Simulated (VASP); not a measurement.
Here is a VASP 6.6.1 calculation.

Contents of POSCAR:

```
MnO2
1.0
    2.8565781804      0.0000000000      0.0000000000
   -1.4282890902      2.4738692722      0.0000000000
    0.0000000000      0.0000000000      4.6013740589
Mn O
1 2
Direct
    0.0000000000      0.0000000000      0.5000000000
    0.3333333333      0.6666666667      0.7062925700
    0.6666666667      0.3333333333      0.2937074300
```

File INCAR.step1:

```
  PREC = Accurate
  ENCUT = 640
  EDIFF = 1E-5
  ISMEAR = -1
  SIGMA = 0.05
  LREAL = False
  LASPH = True
  NELM = 200
  ALGO = Normal
  ISIF = 2
  LWAVE = True
  LCHARG = False
  ISPIN = 2
  MAGMOM = 4 0 0
  LORBIT = 11
  LMAXMIX = 4
  GGA = PE
  NBANDS = 24
  GGA_COMPAT = False
  KPAR = 8
```

Contents of INCAR.step2:

```
  PREC = Accurate
  ENCUT = 640
  EDIFF = 1E-6
  ISMEAR = -1
  SIGMA = 0.05
  LREAL = False
  LASPH = True
  NELM = 200
  ALGO = Normal
  ISIF = 2
  LWAVE = False
  LCHARG = False
  ISPIN = 2
  MAGMOM = 4 0 0
  LORBIT = 11
  LMAXMIX = 4
  GGA = PS
  LHFCALC = True
  AEXX = 0.25
  PRECFOCK = Normal
  ISTART = 1
  NBANDS = 24
  GGA_COMPAT = False
  KPAR = 8
```

The input KPOINTS:

```
regular mesh
0
Gamma
  6 6 3
```

Potentials or basis: VASP PAW PBE potentials, release 64 (Mn_pv, O).

Command:

```bash
$ cat potpaw_PBE.64/Mn_pv/POTCAR potpaw_PBE.64/O/POTCAR > POTCAR
$ cp INCAR.step1 INCAR
$ mpirun -np 8 vasp_std > vasp.out
$ cp INCAR.step2 INCAR
$ mpirun -np 8 vasp_std > vasp.out
```

(1) What does it give for the largest force?

(2) Estimate the site moments.

Results:

(1) 0.610 eV/Å.

(2) Mn +3.05; O -0.05 μB.

Caveat: the k points lie up to 0.46 Å⁻¹ apart; the PAW data sets were made with another functional, which shifts forces and pressure a little; a cell with one magnetic atom can't hold antiferromagnetic order, which such compounds often take.

The VASP run behind this (3 atoms in its input) needed 14 min on 8 MPI ranks of AMD EPYC 7R13 (Zen 3). The host was shared with other jobs, which can slow a run.
